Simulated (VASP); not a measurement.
# Cu (P2/m) in VASP: notebook, part 2 of 2

VASP 6.6.1.

## Step 3: Single point, r2SCAN

This run uses another cell than the first one.

Input file POSCAR:

```
Cu
1.0
   11.6721998168      0.0000000000      0.0000000000
    0.0000000000      2.2579329457      0.0000000000
   -4.6361161657      0.0000000000     21.9349695719
Cu
1
Direct
    0.5000000000      0.5000000000      0.5000000000
```

Input file INCAR.step1:

```
SYSTEM = Cu
  ALGO = Normal
  EDIFF = 1E-5
  ENCUT = 660
  GGA = PE
  GGA_COMPAT = .False.
  ISMEAR = -1
  LASPH = .True.
  LCHARG = .False.
  LREAL = .False.
  LWAVE = .True.
  NBANDS = 12
  NELM = 120
  PREC = Accurate
  SIGMA = 0.1
```

Input file INCAR.step2:

```
SYSTEM = Cu
  ALGO = Normal
  EDIFF = 1E-6
  ENCUT = 660
  GGA_COMPAT = .False.
  ISIF = 2
  ISMEAR = -1
  ISTART = 1
  LASPH = .True.
  LCHARG = .True.
  LELF = .True.
  LMIXTAU = .True.
  LREAL = .False.
  LVHAR = .True.
  LWAVE = .False.
  METAGGA = R2SCAN
  NBANDS = 12
  NELM = 120
  PREC = Accurate
  SIGMA = 0.1
```

Input file KPOINTS:

```
k-points
0
Gamma
  3 13 2
  0 0 0
```

Potentials or basis: VASP PAW PBE potentials, release 64 (Cu).

Launch:

```bash
$ cat potpaw_PBE.64/Cu/POTCAR > POTCAR
$ cp INCAR.step1 INCAR
$ mpirun -np 1 vasp_std > vasp.out
$ cp INCAR.step2 INCAR
$ mpirun -np 1 vasp_std > vasp.out
```

OUTCAR:

```text
SYSTEM = Cu
   EDIFF = 1E-6
   ENCUT = 660
   ISIF = 2
   ISMEAR = -1
   ISTART = 1
   LASPH = .True.
   LREAL = .False.
   METAGGA = R2SCAN
   NELM = 120
   PREC = Accurate

 ion  position               nearest neighbor table
   1  0.500  0.500  0.500-

  LATTYP: Found a simple monoclinic cell.
 ALAT       =    11.6721998168
 B/A-ratio  =     0.1934453643
 C/A-ratio  =     1.9207652137
 COS(beta)  =    -0.2067889433

  Lattice vectors:

 A1 = (  11.6721998168,   0.0000000000,   0.0000000000)
 A2 = (   0.0000000000,   2.2579329457,   0.0000000000)
 A3 = (  -4.6361161657,   0.0000000000,  21.9349695719)

Analysis of symmetry for initial positions (statically):
=====================================================================
 Subroutine PRICEL returns:
 Original cell was already a primitive cell.

 Routine SETGRP: Setting up the symmetry group for a
 simple monoclinic supercell.

 Subroutine GETGRP returns: Found  4 space group operations
 (whereof  4 operations were pure point group operations)
 out of a pool of  4 trial point group operations.

The static configuration has the point symmetry C_2h.

[... 161 lines left out ...]
 cond. band min:      -4.4025270821   @ k =   0.0000   0.3077   0.0000
 fundamental gap:      0.7754397108
 Fermi energy:        -4.9779317579

 k-point     1 :       0.0000    0.0000    0.0000
  band No.  band energies     occupation
      1      -8.6085      2.00000
      2      -6.2363      1.99999
      3      -6.0694      1.99996
      4      -6.0689      1.99996
      5      -5.1780      1.76176
      6      -5.1780      1.76167
      7      -1.9783      0.00000
      8      -1.9726      0.00000
      9       0.2195      0.00000
     10       0.5553      0.00000
     11       0.6118      0.00000
     12       1.1941      0.00000
[... 331 lines left out ...]
 k-point    24 :       0.3333    0.3077    0.5000
  band No.  band energies     occupation
      1      -6.5358      2.00000
      2      -6.5358      2.00000
      3      -5.9888      1.99992
      4      -5.7869      1.99939
      5      -5.7864      1.99938
      6      -4.4025      0.00632
      7       1.4181      0.00000
      8       1.4244      0.00000
      9       3.2074      0.00000
     10       3.3072      0.00000
     11       3.5819      0.00000
     12       3.7159      0.00000

 [... further k-points ...]
[... 5 lines left out ...]
  --------------------------------------------------------------------------------------
  -------------------------------------------------------------------------------------
  Total        0.0080924     -0.0007071      0.0139316      0.0000000      0.0000000      0.0004537
  in kB        0.0224278     -0.0019596      0.0386110      0.0000000      0.0000000      0.0012575
  external PRESSURE =       0.0196931 kB  Pullay stress =       0.0000000 kB

 VOLUME and BASIS-vectors are now :
 -----------------------------------------------------------------------------
  energy-cutoff  :      660.00
  volume of cell :      578.10
      direct lattice vectors                 reciprocal lattice vectors
    11.672199817  0.000000000  0.000000000     0.085673653  0.000000000  0.018107753
     0.000000000  2.257932946  0.000000000     0.000000000  0.442882948  0.000000000
    -4.636116166  0.000000000 21.934969572     0.000000000  0.000000000  0.045589304

 POSITION                                       TOTAL-FORCE (eV/Angst)
 -----------------------------------------------------------------------------------
      3.51804      1.12897     10.96748         0.000000      0.000000      0.000000
 -----------------------------------------------------------------------------------
    total drift:                                0.000000      0.000000      0.000000

  FREE ENERGIE OF THE ION-ELECTRON SYSTEM (eV)
  ---------------------------------------------------
  free  energy   TOTEN  =        -8.5312462378 eV

  energy  without entropy=       -8.5001899405  energy(sigma->0) =       -8.51571809
```

OUTCAR.step1:

```text
SYSTEM = Cu
   EDIFF = 1E-5
   ENCUT = 660
   GGA = PE
   ISMEAR = -1
   LASPH = .True.
   LREAL = .False.
[... 579 lines left out ...]
 -----------------------------------------------------------------------------------
      3.51804      1.12897     10.96748         0.000000      0.000000      0.000000
 -----------------------------------------------------------------------------------
    total drift:                                0.000000      0.000000      0.000000

  FREE ENERGIE OF THE ION-ELECTRON SYSTEM (eV)
  ---------------------------------------------------
  free  energy   TOTEN  =        -1.7745124946 eV

  energy  without entropy=       -1.7418105660  energy(sigma->0) =       -1.75816153
```

It took 30 min on 1 thread of Oxide Virtual Turin-like, shared host; peak memory 0.94 GiB.

Results:

- Free energy: -8.5312 eV
- Pressure: 0.0 GPa
- Band gap on the k mesh: zero (an odd number of electrons rules out a gap without spin polarisation)

Caveat: the PAW data sets were made with another functional, which shifts forces and pressure a little.

## Step 4: Single point, r2SCAN

This run uses another cell than the first one.

Input file POSCAR:

```
Cu
1.0
   11.7723952739      0.0000000000      0.0000000000
    0.0000000000      2.2773152924      0.0000000000
   -4.6759131008      0.0000000000     22.1232617823
Cu
1
Direct
    0.5000000000      0.5000000000      0.5000000000
```

Input file INCAR.step1:

```
SYSTEM = Cu
PREC = Accurate ; ENCUT = 660
ISMEAR = -1 ; SIGMA = 0.1
LREAL = .False. ; LASPH = .True.
NELM = 120 ; NBANDS = 12
GGA = PE ; ALGO = Normal
EDIFF = 1E-5 ; LWAVE = .True.
LCHARG = .False. ; GGA_COMPAT = .False.
```

Input file INCAR.step2:

```
SYSTEM = Cu
PREC = Accurate ; ENCUT = 660
EDIFF = 1E-6 ; ISMEAR = -1
SIGMA = 0.1 ; LREAL = .False.
LASPH = .True. ; NELM = 120
ALGO = Normal ; ISIF = 2
LWAVE = .False. ; LCHARG = .False.
METAGGA = R2SCAN ; LMIXTAU = .True.
NBANDS = 12 ; ISTART = 1
GGA_COMPAT = .False.
```

Input file KPOINTS:

```
Automatic mesh
0
Gamma
  3 13 2
  0 0 0
```

Launch:

```bash
$ cat potpaw_PBE.64/Cu/POTCAR > POTCAR
$ cp INCAR.step1 INCAR
$ mpirun -np 1 vasp_std > vasp.out
$ cp INCAR.step2 INCAR
$ mpirun -np 1 vasp_std > vasp.out
```

It took 36 min on 1 thread of Oxide Virtual Turin-like, shared host; peak memory 0.95 GiB.

It converged, with:

| Item | Value |
| --- | --- |
| Free energy | -8.5299 eV |
| Pressure | 0.0 GPa |
| Band gap on the k mesh | zero (an odd number of electrons rules out a gap without spin polarisation) |

Levels at points of the mesh, in eV from the Fermi level:
| k point | band 3 | band 4 | band 5 | band 6 | band 7 | band 8 | band 9 | band 10 |
| --- | --- | --- | --- | --- | --- | --- | --- | --- |
| (0.00, 0.00, 0.00) | -1.06 | -1.06 | -0.20 | -0.20 | 3.02 | 3.03 | 5.19 | 5.52 |
| (0.00, 0.00, 0.50) | -1.06 | -1.06 | -0.20 | -0.20 | 3.02 | 3.03 | 5.25 | 5.32 |

Caveat: the PAW data sets were made with another functional, which shifts forces and pressure a little.

## Step 5: The runs side by side

```tsv
cell	gap on the mesh (eV)	pressure (GPa)
a = 11.570, b = 2.238, c = 22.224 Å, angles 90.0, 101.9, 90.0°, 1 atom	none	0.0
a = 11.672, b = 2.258, c = 22.420 Å, angles 90.0, 101.9, 90.0°, 1 atom	none	0.0
a = 11.772, b = 2.277, c = 22.612 Å, angles 90.0, 101.9, 90.0°, 1 atom	none	0.0
```

Alike in all rows: task single point; level r2SCAN; potentials or basis VASP PAW PBE potentials, release 64 (Cu); no spin polarisation; k mesh 3 × 13 × 2; cutoff (eV) 660; smearing fermi-dirac 0.1 eV.

Caveats: the PAW data sets were made with another functional, which shifts forces and pressure a little.

Total energies depend on the potentials used, so only differences within one code and one set of settings carry meaning.

The gap in the log of VASP goes by the Fermi energy; the results here count the filled bands.